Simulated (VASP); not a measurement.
# MoS2 in VASP: single point with r2SCAN+rVV10

Aim: the single point of MoS2 with r2SCAN+rVV10.

All numbers are computed with VASP 6.6.1; they aren't measurements. Logs are shortened: lines on timing, memory, paths and dates and some standing lists are left out, and cuts for length are marked.

### Step 1. The cell of the first run

The cell holds a slab with vacuum, 3 atoms: a = 3.203 Å, b = 3.203 Å, c = 24.520 Å, α = 90.00°, β = 90.00°, γ = 120.00°.

### Step 2. Single point, r2SCAN+rVV10

POSCAR

```
MoS2
1.0
    3.2027505621      0.0000000000      0.0000000000
   -1.6013752810      2.7736633488      0.0000000000
    0.0000000000      0.0000000000     24.5200000000
S Mo
2 1
Direct
    0.6666666667      0.3333333333      0.2958048659
    0.6666666667      0.3333333333      0.4219230021
    0.3333333333      0.6666666667      0.3588595115
```

INCAR.step1

```
SYSTEM = MoS2
  ALGO = Normal
  DIPOL = 0.5 0.5 0.359
  EDIFF = 1E-5
  ENCUT = 440
  GGA = PE
  GGA_COMPAT = .FALSE.
  IDIPOL = 3
  ISMEAR = 0
  LASPH = .TRUE.
  LCHARG = .FALSE.
  LDIPOL = .TRUE.
  LREAL = .FALSE.
  LWAVE = .TRUE.
  NBANDS = 20
  NELM = 120
  NELMDL = -8
  PREC = Accurate
  SIGMA = 0.04
```

INCAR.step2

```
SYSTEM = MoS2
  ALGO = Normal
  BPARAM = 11.95
  CPARAM = 0.0093
  DIPOL = 0.5 0.5 0.359
  EDIFF = 1E-6
  ENCUT = 440
  GGA_COMPAT = .FALSE.
  IDIPOL = 3
  ISIF = 2
  ISMEAR = 0
  ISTART = 1
  IVDW_NL = 2
  LASPH = .TRUE.
  LCHARG = .TRUE.
  LDIPOL = .TRUE.
  LELF = .TRUE.
  LMIXTAU = .TRUE.
  LREAL = .FALSE.
  LUSE_VDW = .TRUE.
  LVACPOTAV = .TRUE.
  LVHAR = .TRUE.
  LWAVE = .FALSE.
  METAGGA = R2SCAN
  NBANDS = 20
  NELM = 120
  PREC = Accurate
  SIGMA = 0.04
```

KPOINTS

```
k-points
0
G
  12 12 1
  0 0 0
```

Potentials or basis: VASP PAW PBE potentials, release 64 (S, Mo_sv).

On the command line:

```sh
$ cat potpaw_PBE.64/S/POTCAR potpaw_PBE.64/Mo_sv/POTCAR > POTCAR
$ cp INCAR.step1 INCAR
$ mpirun -np 1 vasp_std > vasp.out
$ cp INCAR.step2 INCAR
$ mpirun -np 1 vasp_std > vasp.out
```

OUTCAR:

```text
SYSTEM = MoS2
   BPARAM = 11.95
   EDIFF = 1E-6
   ENCUT = 440
   ISIF = 2
   ISMEAR = 0
   ISTART = 1
   IVDW_NL = 2
   LASPH = .TRUE.
   LREAL = .FALSE.
   METAGGA = R2SCAN
   NELM = 120
   PREC = Accurate

 ion  position               nearest neighbor table
   1  0.667  0.333  0.296-   3 2.41   3 2.41   3 2.41
   2  0.667  0.333  0.422-   3 2.41   3 2.41   3 2.41
   3  0.333  0.667  0.359-   1 2.41   1 2.41   1 2.41   2 2.41   2 2.41   2 2.41

  LATTYP: Found a hexagonal cell.
 ALAT       =     3.2027505621
 C/A-ratio  =     7.6559193495

  Lattice vectors:

 A1 = (   3.2027505621,   0.0000000000,   0.0000000000)
 A2 = (  -1.6013752810,   2.7736633488,   0.0000000000)
 A3 = (   0.0000000000,   0.0000000000,  24.5200000000)

Analysis of symmetry for initial positions (statically):
=====================================================================
 Subroutine PRICEL returns:
 Original cell was already a primitive cell.

 Routine SETGRP: Setting up the symmetry group for a
 hexagonal supercell.

 Subroutine GETGRP returns: Found 12 space group operations
 (whereof  6 operations were pure point group operations)
 out of a pool of 24 trial point group operations.

The static configuration has the point symmetry C_3v.
 The point group associated with its full space group is D_3h.

Analysis of symmetry for dynamics (positions and initial velocities):
=====================================================================
 Subroutine PRICEL returns:
 Original cell was already a primitive cell.

 Routine SETGRP: Setting up the symmetry group for a
 hexagonal supercell.

 Subroutine GETGRP returns: Found 12 space group operations
 (whereof  6 operations were pure point group operations)
 out of a pool of 24 trial point group operations.

The dynamic configuration has the point symmetry C_3v.
 The point group associated with its full space group is D_3h.

 Subroutine INISYM returns: Found 12 space group operations
 (whereof  6 operations are pure point group operations),
 and found     1 'primitive' translations

----------------------------------------------------------------------------------------

                                     Primitive cell

  volume of cell :     217.8198

  direct lattice vectors                    reciprocal lattice vectors
     3.202750562  0.000000000  0.000000000     0.312231621  0.180267010  0.000000000
    -1.601375281  2.773663349  0.000000000     0.000000000  0.360534021  0.000000000
     0.000000000  0.000000000 24.520000000     0.000000000  0.000000000  0.040783034

  length of vectors
     3.202750562  3.202750562 24.520000000     0.360534021  0.360534021  0.040783034

  position of ions in fractional coordinates (direct lattice)
     0.666666667  0.333333333  0.295804866
     0.666666667  0.333333333  0.421923002
     0.333333333  0.666666667  0.358859512

  ion indices of the primitive-cell ions
   primitive index   ion index
                 1           1
                 2           2
                 3           3

----------------------------------------------------------------------------------------

 KPOINTS: k-points

Automatic generation of k-mesh.
 Grid dimensions read from file:
 generate k-points for:   12   12    1

 Generating k-lattice:

  Cartesian coordinates                     Fractional coordinates (reciprocal lattice)
     0.026019302  0.015022251  0.000000000     0.083333333  0.000000000  0.000000000
     0.000000000  0.030044502  0.000000000     0.000000000  0.083333333  0.000000000
     0.000000000  0.000000000  0.040783034     0.000000000  0.000000000  1.000000000

  Length of vectors
     0.030044502  0.030044502  0.040783034

  Shift w.r.t. Gamma in fractional coordinates (k-lattice)
     0.000000000  0.000000000  0.000000000

 Subroutine IBZKPT returns following result:
 ===========================================

 Found     19 irreducible k-points:

 Following reciprocal coordinates:
            Coordinates               Weight
  0.000000  0.000000  0.000000      1.000000
  0.083333  0.000000  0.000000      6.000000
  0.166667 -0.000000  0.000000      6.000000
  0.250000 -0.000000  0.000000      6.000000
  0.333333 -0.000000  0.000000      6.000000
  0.416667  0.000000  0.000000      6.000000
[... 11 lines left out ...]
  0.333333  0.250000  0.000000     12.000000
  0.333333  0.333333  0.000000      2.000000
   k-points           NKPTS =     19   k-points in BZ     NKDIM =     19   number of bands    NBANDS=     20
   number of dos      NEDOS =    301   number of ions     NIONS =      3
   total plane-waves  NPLWV =  96768
   dimension x,y,z NGX =    24 NGY =   24 NGZ =  168
   dimension x,y,z NGXF=    48 NGYF=   48 NGZF=  336
   ions per type =               2   1
   NGX,Y,Z   is equivalent  to a cutoff of  12.46, 12.46, 11.39 a.u.
   NGXF,Y,Z  is equivalent  to a cutoff of  24.92, 24.92, 22.78 a.u.
 SYSTEM =  MoS2
   PREC   = accura    normal or accurate (medium, high low for compatibility)
   ISTART =      1    job   : 0-new  1-cont  2-samecut
   ICHARG =      0    charge: 1-file 2-atom 10-const
   ISPIN  =      1    spin polarized calculation?
   LNONCOLLINEAR =      F non collinear calculations
   LSORBIT =      F    spin-orbit coupling
   LASPH  =      T    aspherical Exc in radial PAW
   ENCUT  =  440.0 eV  32.34 Ry    5.69 a.u.   5.48  5.48 41.94*2*pi/ulx,y,z
   NELM   =    120;   NELMIN=  2; NELMDL=  0     # of ELM steps
   EDIFF  = 0.1E-05   stopping-criterion for ELM
   LREAL  =      F    real-space projection
   EDIFFG = 0.1E-04   stopping-criterion for IOM
   NSW    =      0    number of steps for IOM
   IBRION =     -1    ionic relax: 0-MD 1-quasi-New 2-CG
   NFREE  =      0    steps in history (QN), initial steepest desc. (CG)
   ISIF   =      2    stress and relaxation
   ISYM   =      2    0-nonsym 1-usesym 2-fastsym
   POTIM  = 0.5000    time-step for ionic-motion
   TEBEG  =    0.0;   TEEND  =   0.0 temperature during run
   PSTRESS=    0.0 pullay stress
   NELECT =      26.0000    total number of electrons
   NUPDOWN=      -1.0000    fix difference up-down
   EMIN   =  10.00;   EMAX   =-10.00  energy-range for DOS
   EFERMI =   0.00;   METHOD = LEGACY
   ISMEAR =     0;   SIGMA  =   0.04  broadening in eV -4-tet -1-fermi 0-gaus
   EFERMI_NEDOS =   21; number of points for ismear=-14 and -15
   IALGO  =     38    algorithm
   IMIX   =      4    mixing-type and parameters
     AMIX     =   0.40;   BMIX     =  1.00
     AMIX_MAG =   1.60;   BMIX_MAG =  1.00
  volume/ion in A,a.u.               =      72.61       489.97
  Fermi-wavevector in a.u.,A,eV,Ry     =   0.806059  1.523231  8.840129  0.649731
  Thomas-Fermi vector in A             =   1.914420
   LORBIT       =      0    0 simple, 1 ext, 2 COOP (PROOUT), +10 PAW based schemes
   METAGGA = R2SCAN    functional components
   LHFCALC =     F    Hartree Fock is set to
   AEXX    =    0.0000 exact exchange contribution
   IVDW_NL    =     2    kernel type
   BPARAM     =11.9500
   IVDW    =     0    specifies the selected vdW correction
   LEPSILON=     F    determine dielectric tensor
   LRPA    =     F    only Hartree local field effects (RPA)
 non-spin polarized calculation
 Gauss-broadening in eV      SIGMA  =   0.04
  energy-cutoff  :      440.00
  volume of cell :      217.82
 maximum number of plane-waves:      4643
 NGX is ok and might be reduce to    24
   NGX = 11   NGY = 11   NGZ = 83

 number of electron      26.0000005 magnetization

 dipolmoment           0.000000      0.000000     -0.001484 electrons x Angstroem

 Free energy of the ion-electron system (eV)
  ---------------------------------------------------
  ext. energy  EPLUGINS =         0.00000000
  ---------------------------------------------------
  free energy    TOTEN  =       -44.34284673 eV

  energy without entropy =      -44.34284673  energy(sigma->0) =      -44.34284673

 E-fermi :  -2.5064     XC(G=0):  -3.1368

 val. band max:       -2.8977845354   @ k =   0.0000   0.0000   0.0000
 cond. band min:      -1.3501946676   @ k =   0.3333   0.3333   0.0000
 fundamental gap:      1.5475898679
 Fermi energy:        -2.5064490340

 k-point     1 :       0.0000    0.0000    0.0000
  band No.  band energies     occupation
      1     -65.8325      2.00000
      2     -39.2340      2.00000
      3     -39.0476      2.00000
      4     -39.0476      2.00000
      5     -17.7492      2.00000
      6     -16.3343      2.00000
[... 12 lines left out ...]
     19       3.1559      0.00000
     20       3.4440      0.00000

 k-point     2 :       0.0833    0.0000    0.0000
  band No.  band energies     occupation
      1     -65.8300      2.00000
      2     -39.2288      2.00000
      3     -39.0735      2.00000
      4     -39.0535      2.00000
      5     -17.6449      2.00000
      6     -16.2944      2.00000
[... 12 lines left out ...]
     19       3.2908      0.00000
     20       3.6310      0.00000

 k-point     3 :       0.1667   -0.0000    0.0000
  band No.  band energies     occupation
      1     -65.8230      2.00000
      2     -39.2146      2.00000
      3     -39.1437      2.00000
      4     -39.0695      2.00000
      5     -17.3489      2.00000
      6     -16.1814      2.00000
[... 12 lines left out ...]
     19       3.6868      0.00000
     20       4.0509      0.00000

 k-point     4 :       0.2500   -0.0000    0.0000
  band No.  band energies     occupation
      1     -65.8134      2.00000
      2     -39.2384      2.00000
      3     -39.1952      2.00000
      4     -39.0912      2.00000
      5     -16.9130      2.00000
      6     -16.0165      2.00000
[... 12 lines left out ...]
     19       4.3156      0.00000
     20       4.6879      0.00000

 k-point     5 :       0.3333   -0.0000    0.0000
  band No.  band energies     occupation
      1     -65.8038      2.00000
      2     -39.3318      2.00000
      3     -39.1757      2.00000
      4     -39.1129      2.00000
      5     -16.4281      2.00000
      6     -15.8368      2.00000
[... 12 lines left out ...]
     19       5.0479      0.00000
     20       5.3931      0.00000

 k-point     6 :       0.4167    0.0000    0.0000
  band No.  band energies     occupation
      1     -65.7967      2.00000
      2     -39.3993      2.00000
      3     -39.1614      2.00000
      4     -39.1286      2.00000
      5     -16.0292      2.00000
      6     -15.6939      2.00000
[... 12 lines left out ...]
     19       5.3574      0.00000
     20       5.5782      0.00000

 k-point     7 :       0.5000   -0.0000    0.0000
  band No.  band energies     occupation
      1     -65.7942      2.00000
      2     -39.4238      2.00000
      3     -39.1562      2.00000
      4     -39.1344      2.00000
      5     -15.8708      2.00000
      6     -15.6387      2.00000
[... 12 lines left out ...]
     19       5.4404      0.00000
     20       5.8773      0.00000
[... 162 lines left out ...]
 k-point    15 :       0.3333    0.1667    0.0000
  band No.  band energies     occupation
      1     -65.7942      2.00000
      2     -39.3770      2.00000
      3     -39.1832      2.00000
      4     -39.1562      2.00000
      5     -15.8895      2.00000
      6     -15.6218      2.00000
[... 12 lines left out ...]
     19       6.1983      0.00000
     20       6.2283      0.00000

 k-point    16 :       0.4167    0.1667    0.0000
  band No.  band energies     occupation
      1     -65.7919      2.00000
      2     -39.3933      2.00000
      3     -39.1933      2.00000
      4     -39.1516      2.00000
      5     -15.7512      2.00000
      6     -15.5691      2.00000
[... 12 lines left out ...]
     19       6.6306      0.00000
     20       6.7280      0.00000

 k-point    17 :       0.2500    0.2500    0.0000
  band No.  band energies     occupation
      1     -65.7942      2.00000
      2     -39.3548      2.00000
      3     -39.2060      2.00000
      4     -39.1562      2.00000
      5     -15.8956      2.00000
      6     -15.6162      2.00000
[... 12 lines left out ...]
     19       5.8483      0.00000
     20       6.2495      0.00000

 k-point    18 :       0.3333    0.2500    0.0000
  band No.  band energies     occupation
      1     -65.7906      2.00000
      2     -39.3596      2.00000
      3     -39.2434      2.00000
      4     -39.1490      2.00000
      5     -15.6822      2.00000
      6     -15.5266      2.00000
[... 12 lines left out ...]
     19       5.6788      0.00000
     20       6.8837      0.00000

 k-point    19 :       0.3333    0.3333    0.0000
  band No.  band energies     occupation
      1     -65.7893      2.00000
      2     -39.3323      2.00000
      3     -39.2865      2.00000
      4     -39.1464      2.00000
      5     -15.6052      2.00000
      6     -15.4890      2.00000
[... 12 lines left out ...]
     19       5.1421      0.00000
     20       7.1974      0.00000

------------------------ aborting loop because EDIFF is reached ----------------------------------------

  FORCE on cell =-STRESS in cart. coord.  units (eV):
  Direction    XX          YY          ZZ          XY          YZ          ZX
  --------------------------------------------------------------------------------------
  -------------------------------------------------------------------------------------
  Total       -0.8973525     -0.8973525     -0.0240338     -0.0000000      0.0000000     -0.0000000
  in kB       -6.6004921     -6.6004921     -0.1767808     -0.0000000      0.0000000     -0.0000000
  external PRESSURE =      -4.4592550 kB  Pullay stress =       0.0000000 kB

 VOLUME and BASIS-vectors are now :
 -----------------------------------------------------------------------------
  energy-cutoff  :      440.00
  volume of cell :      217.82
      direct lattice vectors                 reciprocal lattice vectors
     3.202750562  0.000000000  0.000000000     0.312231621  0.180267010  0.000000000
    -1.601375281  2.773663349  0.000000000     0.000000000  0.360534021  0.000000000
     0.000000000  0.000000000 24.520000000     0.000000000  0.000000000  0.040783034

 POSITION                                       TOTAL-FORCE (eV/Angst)
 -----------------------------------------------------------------------------------
      1.60138      0.92455      7.25314         0.000000     -0.000000     -0.009788
      1.60138      0.92455     10.34555        -0.000000     -0.000000      0.009788
     -0.00000      1.84911      8.79924         0.000000      0.000000     -0.000000
 -----------------------------------------------------------------------------------
    total drift:                               -0.000000      0.000000     -0.216540

  FREE ENERGIE OF THE ION-ELECTRON SYSTEM (eV)
  ---------------------------------------------------
  free  energy   TOTEN  =       -44.3428467323 eV

  energy  without entropy=      -44.3428467323  energy(sigma->0) =      -44.34284673

 vacuum level on the upper side and lower side of the slab         3.157         3.187
```

Wall time 15 min (1 thread of Intel Xeon 8259CL, shared host); peak memory 0.66 GiB.

What came out:

```
Free energy            : -44.3428 eV
Largest force          : 0.010 eV/Å
Band gap on the k mesh : 1.55 eV (least direct gap 1.71 eV)
```

Forces on the atoms (eV/Å):
```
S    0.000  0.000 -0.010
S    0.000  0.000  0.010
Mo   0.000  0.000  0.000
```

Levels at points of the mesh, in eV from the valence-band top:
```
           k point  band 11  band 12  band 13  band 14  band 15  band 16
(0.00, 0.00, 0.00)    -1.81    -1.81     0.00     2.78     2.78     3.06
(0.50, 0.00, 0.00)    -2.04    -1.28    -0.75     2.19     2.73     4.07
```

Caveat: the PAW data sets were made with another functional, which shifts forces and pressure a little.
